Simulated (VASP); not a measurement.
# Co (P-3m1) in VASP: further runs, part 2 of 2

VASP 6.6.1. Earlier steps stand in the parts before.

## (3) Single point, PBE (volume scaled by 0.76)

The input, INCAR:

```
PREC = Accurate
ENCUT = 520
EDIFF = 1E-7
ISMEAR = -1
SIGMA = 0.08
LREAL = F
LASPH = T
NELM = 80
ALGO = Normal
ISIF = 2
LWAVE = F
LCHARG = T
GGA = PE
LELF = T
LVHAR = T
NBANDS = 16
```

The input, KPOINTS:

```
Automatic mesh
0
Gamma
  15 15 8
```

The input, POSCAR:

```
Co
1.0
    2.2699207476      0.0000000000      0.0000000000
   -1.1349603738      1.9658090320      0.0000000000
    0.0000000000      0.0000000000      3.7080788767
Co
2
Direct
    0.6666666667      0.3333333333      0.2598610000
    0.3333333333      0.6666666667      0.7401390000
```

Potentials or basis: VASP PAW PBE potentials, release 64 (Co).

On the command line:

```bash
cat potpaw_PBE.64/Co/POTCAR > POTCAR
mpirun -np 1 vasp_std > vasp.out
```

OUTCAR:

```text
PREC = Accurate
   ENCUT = 520
   EDIFF = 1E-7
   ISMEAR = -1
   LREAL = F
   LASPH = T
   NELM = 80
   ISIF = 2
   GGA = PE

 ion  position               nearest neighbor table
   1  0.667  0.333  0.260-   2 2.21   2 2.21   2 2.21   2 2.33   2 2.33   2 2.33
   2  0.333  0.667  0.740-   1 2.21   1 2.21   1 2.21   1 2.33   1 2.33   1 2.33

  LATTYP: Found a hexagonal cell.
 ALAT       =     2.2699207476
 C/A-ratio  =     1.6335719565

  Lattice vectors:

 A1 = (   2.2699207476,   0.0000000000,   0.0000000000)
 A2 = (  -1.1349603738,   1.9658090320,   0.0000000000)
 A3 = (   0.0000000000,   0.0000000000,   3.7080788767)

Analysis of symmetry for initial positions (statically):
=====================================================================
 Subroutine PRICEL returns:
 Original cell was already a primitive cell.

 Routine SETGRP: Setting up the symmetry group for a
 hexagonal supercell.

 Subroutine GETGRP returns: Found 12 space group operations
[... 156 lines left out ...]

 Free energy of the ion-electron system (eV)
  ---------------------------------------------------
  ext. energy  EPLUGINS =         0.00000000
  ---------------------------------------------------
  free energy    TOTEN  =       -12.67467551 eV

  energy without entropy =      -12.59146839  energy(sigma->0) =      -12.63307195

 E-fermi :  14.8690     XC(G=0): -15.0970

 val. band max:       14.8684997949   @ k =   0.2667   0.0000   0.3750
 cond. band min:      14.8701147145   @ k =   0.4000   0.2000   0.2500
 fundamental gap:      0.0016149196
 Fermi energy:        14.8690315400

 k-point     1 :       0.0000    0.0000    0.0000
  band No.  band energies     occupation
      1       4.1324      2.00000
      2       8.3786      2.00000
      3      12.0934      2.00000
      4      12.1978      2.00000
      5      12.1978      2.00000
      6      12.6605      2.00000
[... 433 lines left out ...]
      3       9.7252      2.00000
      4      11.0403      2.00000
      5      11.7341      2.00000
      6      12.0340      2.00000
[... 8 lines left out ...]
     15      29.3270      0.00000
     16      30.8822      0.00000

 [... further k-points ...]
[... 5 lines left out ...]
  --------------------------------------------------------------------------------------
  -------------------------------------------------------------------------------------
  Total        9.9690953      9.9690953      9.4003889      0.0000000      0.0000000      0.0000000
  in kB      965.3067569    965.3067569    910.2389600      0.0000000      0.0000000      0.0000000
  external PRESSURE =     946.9508246 kB  Pullay stress =       0.0000000 kB

 VOLUME and BASIS-vectors are now :
 -----------------------------------------------------------------------------
  energy-cutoff  :      520.00
  volume of cell :       16.55
      direct lattice vectors                 reciprocal lattice vectors
     2.269920748  0.000000000  0.000000000     0.440544015  0.254348206  0.000000000
    -1.134960374  1.965809032  0.000000000     0.000000000  0.508696411  0.000000000
     0.000000000  0.000000000  3.708078877     0.000000000  0.000000000  0.269681426

 POSITION                                       TOTAL-FORCE (eV/Angst)
 -----------------------------------------------------------------------------------
      1.13496      0.65527      0.96359         0.000000     -0.000000     -1.762696
     -0.00000      1.31054      2.74449        -0.000000      0.000000      1.762696
 -----------------------------------------------------------------------------------
    total drift:                                0.000000     -0.000000     -0.000000

  FREE ENERGIE OF THE ION-ELECTRON SYSTEM (eV)
  ---------------------------------------------------
  free  energy   TOTEN  =       -12.6746755098 eV

  energy  without entropy=      -12.5914683873  energy(sigma->0) =      -12.63307195
```

OSZICAR:

```text
N       E                     dE             d eps       ncg     rms          rms(c)
DAV:   1     0.767279872249E+02    0.76728E+02   -0.84371E+03  6384   0.164E+03
DAV:   2    -0.124359326369E+02   -0.89164E+02   -0.81825E+02  6168   0.248E+02
DAV:   3    -0.147736817278E+02   -0.23377E+01   -0.22980E+01  7648   0.539E+01
DAV:   4    -0.148127051172E+02   -0.39023E-01   -0.39014E-01  8600   0.544E+00
DAV:   5    -0.148130739366E+02   -0.36882E-03   -0.36881E-03  7600   0.485E-01    0.200E+01
DAV:   6    -0.128698912106E+02    0.19432E+01   -0.61742E+00  7128   0.565E+01    0.448E+00
DAV:   7    -0.127253073067E+02    0.14458E+00   -0.49016E-01  7800   0.141E+01    0.344E+00
DAV:   8    -0.126767066836E+02    0.48601E-01   -0.13941E-02 10080   0.224E+00    0.601E-01
DAV:   9    -0.126751377384E+02    0.15689E-02   -0.14550E-03  6944   0.466E-01    0.323E-01
DAV:  10    -0.126746796362E+02    0.45810E-03   -0.79677E-05  8040   0.112E-01    0.404E-02
DAV:  11    -0.126746752263E+02    0.44099E-05   -0.30412E-06  8472   0.288E-02    0.617E-03
DAV:  12    -0.126746755776E+02   -0.35130E-06   -0.81773E-07  8048   0.194E-02    0.196E-03
DAV:  13    -0.126746755098E+02    0.67804E-07   -0.31696E-08  3824   0.197E-03
   1 F= -.12674676E+02 E0= -.12633072E+02  d E =-.832071E-01
```

Wall time 27 s (1 thread of Intel Xeon 6975P-C (Granite Rapids), shared host); peak memory 0.16 GiB.

What came out:

| Quantity | Value |
| --- | --- |
| Free energy | -12.6747 eV |
| Pressure | 94.7 GPa |
| Largest force | 1.763 eV/Å |
| Band gap on the k mesh | zero (band 9 reaches 15.35 eV, above the bottom of band 10 at 13.26 eV) |

Forces in eV/Å, atoms in the order of the input:
```
Co   0.000  0.000 -1.763
Co   0.000  0.000  1.763
```

Caveat: the run has no spin polarisation; forces of over 1 eV/Å act on the atoms, so gaps and moduli don't describe the material at rest. Spin polarisation is off, so any magnetic state and its effect on volume and gap are missing.
